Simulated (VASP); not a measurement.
# HfAu in VASP: single point with PBE

Aim: the single point of HfAu with PBE.

Program: VASP 6.6.1. These are calculated values, not measurements. Logs are shortened: lines on timing, memory, paths and dates and some standing lists are left out, and cuts for length are marked.

## 1. The cell of the first run

The cell holds a sheet with vacuum, 2 atoms: a = 4.553 Å, b = 4.553 Å, c = 23.800 Å, α = 90.00°, β = 90.00°, γ = 120.00°.

The cell was generated, and may not be a known phase.

## 2. Single point, PBE

The input, INCAR:

```
SYSTEM = HfAu
ALGO     = Normal         ! electronic algorithm
DIPOL    = 0.5 0.5 0.294
EDIFF    = 1E-6           ! SCF threshold, eV
ENCUT    = 400            ! plane-wave cutoff, eV
GGA      = PE             ! functional
GGA_COMPAT= .FALSE.      
IDIPOL   = 3            
ISIF     = 2              ! what is computed and relaxed
ISMEAR   = 0              ! smearing method
LASPH    = .TRUE.         ! aspherical terms in the spheres
LCHARG   = .FALSE.        ! write CHGCAR
LDIPOL   = .TRUE.       
LREAL    = .FALSE.        ! projectors in reciprocal space
LWAVE    = .FALSE.        ! write WAVECAR
NBANDS   = 18             ! bands
NELM     = 120            ! most SCF steps
NELMDL   = -8           
PREC     = Accurate       ! precision mode
SIGMA    = 0.1            ! smearing width, eV
```

The input, KPOINTS:

```
k-points
0
G
  6 6 1
  0 0 0
```

The input, POSCAR:

```
HfAu
1.0
    4.5527686174     -0.0000000022      0.0000000000
   -2.2763843068      3.9428132813      0.0000000000
    0.0000000000      0.0000000000     23.8000000000
Hf Au
1 1
Direct
    0.0000000000      0.0000000000      0.2941176471
    0.6666666667      0.3333333333      0.2941176471
```

Potentials or basis: VASP PAW PBE potentials, release 64 (Hf_pv, Au).

Run with:

```
$ cat potpaw_PBE.64/Hf_pv/POTCAR potpaw_PBE.64/Au/POTCAR > POTCAR
$ mpirun -np 1 vasp_std > vasp.out
```

OUTCAR:

```text
SYSTEM = HfAu
   EDIFF = 1E-6
   ENCUT = 400
   GGA = PE
   ISIF = 2
   ISMEAR = 0
   LASPH = .TRUE.
   LREAL = .FALSE.
   NELM = 120
   NELMDL = -8
   PREC = Accurate

 ion  position               nearest neighbor table
   1  0.000  0.000  0.294-   2 2.63   2 2.63   2 2.63
   2  0.667  0.333  0.294-   1 2.63   1 2.63   1 2.63

  LATTYP: Found a hexagonal cell.
 ALAT       =     4.5527686174
 C/A-ratio  =     5.2275883095

  Lattice vectors:

 A1 = (   4.5527686174,  -0.0000000022,   0.0000000000)
 A2 = (  -2.2763843068,   3.9428132813,   0.0000000000)
 A3 = (   0.0000000000,   0.0000000000,  23.8000000000)

Analysis of symmetry for initial positions (statically):
=====================================================================
 Subroutine PRICEL returns:
 Original cell was already a primitive cell.

 Routine SETGRP: Setting up the symmetry group for a
 hexagonal supercell.

 Subroutine GETGRP returns: Found 12 space group operations
 (whereof  6 operations were pure point group operations)
 out of a pool of 24 trial point group operations.

The static configuration has the point symmetry C_3v.
 The point group associated with its full space group is D_3h.

Analysis of symmetry for dynamics (positions and initial velocities):
=====================================================================
 Subroutine PRICEL returns:
 Original cell was already a primitive cell.

 Routine SETGRP: Setting up the symmetry group for a
 hexagonal supercell.

 Subroutine GETGRP returns: Found 12 space group operations
 (whereof  6 operations were pure point group operations)
 out of a pool of 24 trial point group operations.

The dynamic configuration has the point symmetry C_3v.
 The point group associated with its full space group is D_3h.

 Subroutine INISYM returns: Found 12 space group operations
 (whereof  6 operations are pure point group operations),
 and found     1 'primitive' translations

----------------------------------------------------------------------------------------

                                     Primitive cell

  volume of cell :     427.2271

  direct lattice vectors                    reciprocal lattice vectors
     4.552768617 -0.000000002  0.000000000     0.219646568  0.126813005  0.000000000
    -2.276384307  3.942813281  0.000000000     0.000000000  0.253626010  0.000000000
     0.000000000  0.000000000 23.800000000     0.000000000  0.000000000  0.042016807

  length of vectors
     4.552768617  4.552768617 23.800000000     0.253626010  0.253626010  0.042016807

  position of ions in fractional coordinates (direct lattice)
     0.000000000  0.000000000  0.294117647
     0.666666667  0.333333333  0.294117647

  ion indices of the primitive-cell ions
   primitive index   ion index
                 1           1
                 2           2

----------------------------------------------------------------------------------------

 KPOINTS: k-points

Automatic generation of k-mesh.
 Grid dimensions read from file:
 generate k-points for:    6    6    1

 Generating k-lattice:

  Cartesian coordinates                     Fractional coordinates (reciprocal lattice)
     0.036607761  0.021135501  0.000000000     0.166666667  0.000000000  0.000000000
     0.000000000  0.042271002  0.000000000     0.000000000  0.166666667  0.000000000
     0.000000000  0.000000000  0.042016807     0.000000000  0.000000000  1.000000000

  Length of vectors
     0.042271002  0.042271002  0.042016807

  Shift w.r.t. Gamma in fractional coordinates (k-lattice)
     0.000000000  0.000000000  0.000000000

 Subroutine IBZKPT returns following result:
 ===========================================

 Found      7 irreducible k-points:

 Following reciprocal coordinates:
            Coordinates               Weight
  0.000000  0.000000  0.000000      1.000000
  0.166667  0.000000  0.000000      6.000000
  0.333333  0.000000  0.000000      6.000000
  0.500000  0.000000  0.000000      3.000000
  0.166667  0.166667  0.000000      6.000000
  0.333333  0.166667  0.000000     12.000000
  0.333333  0.333333  0.000000      2.000000
   k-points           NKPTS =      7   k-points in BZ     NKDIM =      7   number of bands    NBANDS=     18
   number of dos      NEDOS =    301   number of ions     NIONS =      2
   total plane-waves  NPLWV = 144000
   dimension x,y,z NGX =    30 NGY =   30 NGZ =  160
   dimension x,y,z NGXF=    60 NGYF=   60 NGZF=  320
   ions per type =               1   1
   NGX,Y,Z   is equivalent  to a cutoff of  10.95, 10.95, 11.18 a.u.
   NGXF,Y,Z  is equivalent  to a cutoff of  21.91, 21.91, 22.35 a.u.
 SYSTEM =  HfAu
   PREC   = accura    normal or accurate (medium, high low for compatibility)
   ISTART =      0    job   : 0-new  1-cont  2-samecut
   ICHARG =      2    charge: 1-file 2-atom 10-const
   ISPIN  =      1    spin polarized calculation?
   LNONCOLLINEAR =      F non collinear calculations
   LSORBIT =      F    spin-orbit coupling
   LASPH  =      T    aspherical Exc in radial PAW
   ENCUT  =  400.0 eV  29.40 Ry    5.42 a.u.   7.42  7.42 38.81*2*pi/ulx,y,z
   NELM   =    120;   NELMIN=  2; NELMDL= -8     # of ELM steps
   EDIFF  = 0.1E-05   stopping-criterion for ELM
   LREAL  =      F    real-space projection
   EDIFFG = 0.1E-04   stopping-criterion for IOM
   NSW    =      0    number of steps for IOM
   IBRION =     -1    ionic relax: 0-MD 1-quasi-New 2-CG
   NFREE  =      0    steps in history (QN), initial steepest desc. (CG)
   ISIF   =      2    stress and relaxation
   ISYM   =      2    0-nonsym 1-usesym 2-fastsym
   POTIM  = 0.5000    time-step for ionic-motion
   TEBEG  =    0.0;   TEEND  =   0.0 temperature during run
   PSTRESS=    0.0 pullay stress
   NELECT =      21.0000    total number of electrons
   NUPDOWN=      -1.0000    fix difference up-down
   EMIN   =  10.00;   EMAX   =-10.00  energy-range for DOS
   EFERMI =   0.00;   METHOD = LEGACY
   ISMEAR =     0;   SIGMA  =   0.10  broadening in eV -4-tet -1-fermi 0-gaus
   EFERMI_NEDOS =   21; number of points for ismear=-14 and -15
   IALGO  =     38    algorithm
   IMIX   =      4    mixing-type and parameters
     AMIX     =   0.40;   BMIX     =  1.00
     AMIX_MAG =   1.60;   BMIX_MAG =  1.00
  volume/ion in A,a.u.               =     213.61      1441.54
  Fermi-wavevector in a.u.,A,eV,Ry     =   0.599692  1.133254  4.893072  0.359631
  Thomas-Fermi vector in A             =   1.651270
   LORBIT       =      0    0 simple, 1 ext, 2 COOP (PROOUT), +10 PAW based schemes
   GGA     = PE    functional components
   LHFCALC =     F    Hartree Fock is set to
   AEXX    =    0.0000 exact exchange contribution
   IVDW    =     0    specifies the selected vdW correction
   LEPSILON=     F    determine dielectric tensor
   LRPA    =     F    only Hartree local field effects (RPA)
 non-spin polarized calculation
 Gauss-broadening in eV      SIGMA  =   0.10
  energy-cutoff  :      400.00
  volume of cell :      427.23
 maximum number of plane-waves:      7835
 NGX is ok and might be reduce to    30
   NGX = 15   NGY = 15   NGZ = 77

 dipolmoment           0.000000      0.000000     -0.000012 electrons x Angstroem

 number of electron      20.9999997 magnetization

 dipolmoment           0.000000      0.000000      0.000000 electrons x Angstroem

 Free energy of the ion-electron system (eV)
  ---------------------------------------------------
  ext. energy  EPLUGINS =         0.00000000
  ---------------------------------------------------
  free energy    TOTEN  =       -10.17466090 eV

  energy without entropy =      -10.13248847  energy(sigma->0) =      -10.15357469

 E-fermi :  -2.8818     XC(G=0):  -1.8997

 val. band max:       -2.8938174442   @ k =   0.3333   0.0000   0.0000
 cond. band min:      -2.8510468373   @ k =   0.1667   0.1667   0.0000
 fundamental gap:      0.0427706069
 Fermi energy:        -2.8818375856

 k-point     1 :       0.0000    0.0000    0.0000
  band No.  band energies     occupation
      1     -35.2688      2.00000
      2     -34.8390      2.00000
      3     -34.8390      2.00000
      4      -9.1066      2.00000
      5      -7.8038      2.00000
      6      -7.8038      2.00000
[... 10 lines left out ...]
     17       1.1484      0.00000
     18       1.3297      0.00000

 k-point     2 :       0.1667    0.0000    0.0000
  band No.  band energies     occupation
      1     -35.2689      2.00000
      2     -34.8421      2.00000
      3     -34.8380      2.00000
      4      -8.8561      2.00000
      5      -7.9208      2.00000
      6      -7.8893      2.00000
[... 10 lines left out ...]
     17       1.4430      0.00000
     18       1.5815      0.00000

 k-point     3 :       0.3333    0.0000    0.0000
  band No.  band energies     occupation
      1     -35.2689      2.00000
      2     -34.8483      2.00000
      3     -34.8360      2.00000
      4      -8.4932      2.00000
      5      -8.0455      2.00000
      6      -7.9400      2.00000
[... 10 lines left out ...]
     17       1.8302      0.00000
     18       1.9452      0.00000

 k-point     4 :       0.5000    0.0000    0.0000
  band No.  band energies     occupation
      1     -35.2690      2.00000
      2     -34.8514      2.00000
      3     -34.8351      2.00000
      4      -8.5215      2.00000
      5      -8.1176      2.00000
      6      -7.7199      2.00000
[... 10 lines left out ...]
     17       0.8181      0.00000
     18       2.4386      0.00000

 k-point     5 :       0.1667    0.1667    0.0000
  band No.  band energies     occupation
      1     -35.2689      2.00000
      2     -34.8465      2.00000
      3     -34.8368      2.00000
      4      -8.5300      2.00000
      5      -8.1234      2.00000
      6      -7.8900      2.00000
[... 10 lines left out ...]
     17       1.6163      0.00000
     18       2.0097      0.00000

 k-point     6 :       0.3333    0.1667    0.0000
  band No.  band energies     occupation
      1     -35.2690      2.00000
      2     -34.8507      2.00000
      3     -34.8357      2.00000
      4      -8.5248      2.00000
      5      -8.1926      2.00000
      6      -7.6768      2.00000
[... 10 lines left out ...]
     17       0.8340      0.00000
     18       2.5655      0.00000

 k-point     7 :       0.3333    0.3333    0.0000
  band No.  band energies     occupation
      1     -35.2690      2.00000
      2     -34.8515      2.00000
      3     -34.8360      2.00000
      4      -8.5947      2.00000
      5      -8.2354      2.00000
      6      -7.7129      2.00000
[... 10 lines left out ...]
     17       1.2382      0.00000
     18       2.4400      0.00000

------------------------ aborting loop because EDIFF is reached ----------------------------------------

 vacuum level on the upper side and lower side of the slab       (xc-potential included)        -0.006        -0.006

  FORCE on cell =-STRESS in cart. coord.  units (eV):
  Direction    XX          YY          ZZ          XY          YZ          ZX
  --------------------------------------------------------------------------------------
  -------------------------------------------------------------------------------------
  Total       -0.2924375     -0.2924375     -0.0188493      0.0000000      0.0000000      0.0000000
  in kB       -1.0966927     -1.0966927     -0.0706881      0.0000000      0.0000000      0.0000000
  external PRESSURE =      -0.7546912 kB  Pullay stress =       0.0000000 kB

 VOLUME and BASIS-vectors are now :
 -----------------------------------------------------------------------------
  energy-cutoff  :      400.00
  volume of cell :      427.23
      direct lattice vectors                 reciprocal lattice vectors
     4.552768617 -0.000000002  0.000000000     0.219646568  0.126813005  0.000000000
    -2.276384307  3.942813281  0.000000000     0.000000000  0.253626010  0.000000000
     0.000000000  0.000000000 23.800000000     0.000000000  0.000000000  0.042016807

 POSITION                                       TOTAL-FORCE (eV/Angst)
 -----------------------------------------------------------------------------------
      0.00000      0.00000      7.00000        -0.000000      0.000000     -0.000000
      2.27638      1.31427      7.00000         0.000000      0.000000      0.000000
 -----------------------------------------------------------------------------------
    total drift:                                0.000000     -0.000000     -0.000016

  FREE ENERGIE OF THE ION-ELECTRON SYSTEM (eV)
  ---------------------------------------------------
  free  energy   TOTEN  =       -10.1746609011 eV

  energy  without entropy=      -10.1324884728  energy(sigma->0) =      -10.15357469

 vacuum level on the upper side and lower side of the slab         1.091         1.091
```

Run time: 79 s. Hardware: 1 thread of Intel Xeon 8481C, shared host; peak memory 0.35 GiB.

What came out:

```
Free energy            : -10.1747 eV
Band gap on the k mesh : zero (an odd number of electrons rules out a gap without spin polarisation)
```

Levels at points of the mesh, in eV from the Fermi level:
```csv
k point,band 9,band 10,band 11,band 12,band 13,band 14
"(0.00, 0.00, 0.00)",-4.03,-0.12,-0.12,0.44,0.63,1.43
"(0.50, 0.00, 0.00)",-3.45,-1.30,-0.06,0.63,1.65,2.02
```

Caveat: spin-orbit coupling is left out, which moves the levels of the heavy elements.

The gap in the log of VASP goes by the Fermi energy; the results here count the filled bands.